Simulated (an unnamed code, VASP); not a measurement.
HfO2 in VASP and in the unnamed code

```
Hf O
1.0
     5.01352    0.00000    0.00000
     0.00000    5.07984    0.00000
    -0.84113    0.00000    5.10743
Hf O
4 8
Direct
  0.27783 0.04066 0.20812
  0.72217 0.54066 0.29188
  0.72217 0.95934 0.79188
  0.27783 0.45934 0.70812
  0.44147 0.76077 0.48652
  0.55853 0.26077 0.01348
  0.55853 0.23923 0.51348
  0.44147 0.73923 0.98652
  0.08560 0.36480 0.31756
  0.91440 0.86480 0.18244
  0.91440 0.63520 0.68244
  0.08560 0.13520 0.81756
```

Change from the starting cell: volume scaled by 0.94, ions relaxed.

Alike in both runs: functional PBE; k mesh 6 × 6 × 6; occupations fermi-dirac, width 0.02 eV; no spin polarisation.

The unnamed code relaxed the structure, and its values are those at the end. VASP's run is a single point on that final structure, the one shown.

|  | VASP | unnamed code |
| --- | --- | --- |
| version | VASP 6.6.1 | unnamed code |
| potentials or method | VASP PAW PBE potentials, release 64 (Hf_pv, O) | plane-wave PAW, scalar-relativistic |
| plane-wave cutoff (eV) | 520 | 420 |
| valence electrons in the cell | 88 | 152 |

The unnamed code gave:

```
gap on the k mesh at the Fermi level (eV) : 4.34
pressure (GPa)                            : 18.3
rms of the force components (eV/Å)        : 0.009
```

Which values does VASP return?

gap on the k mesh at the Fermi level (eV): 4.31; pressure (GPa): 14.8; rms of the force components (eV/Å): 0.037.

VASP's potentials hold 88 valence electrons a cell and the unnamed code's 152, so a difference there can come from the potentials and not from the codes. The unnamed code's warnings: stress scf threshold loose.

Neither program's run includes spin-orbit coupling.

Time and hardware:

|  | VASP | unnamed code |
| --- | --- | --- |
| wall time | not given | 65 s |
| run on | 1 core | 4 threads |
| processor | AMD EPYC 9R45 (Zen 5) | Intel Xeon Platinum 8375C (Ice Lake) |
| launch command | `mpirun -np 1 vasp_std > vasp.out` | `dft run input.yaml --threads 4 --pin off --max-ram 8192MiB --backend cpu --events-out ev --progress --plain --runs-dir out` |

Each run was timed once on a host shared with other jobs, which can slow it. The unnamed code's time covers its whole relaxation, of 6 steps. The unnamed code was a development build.
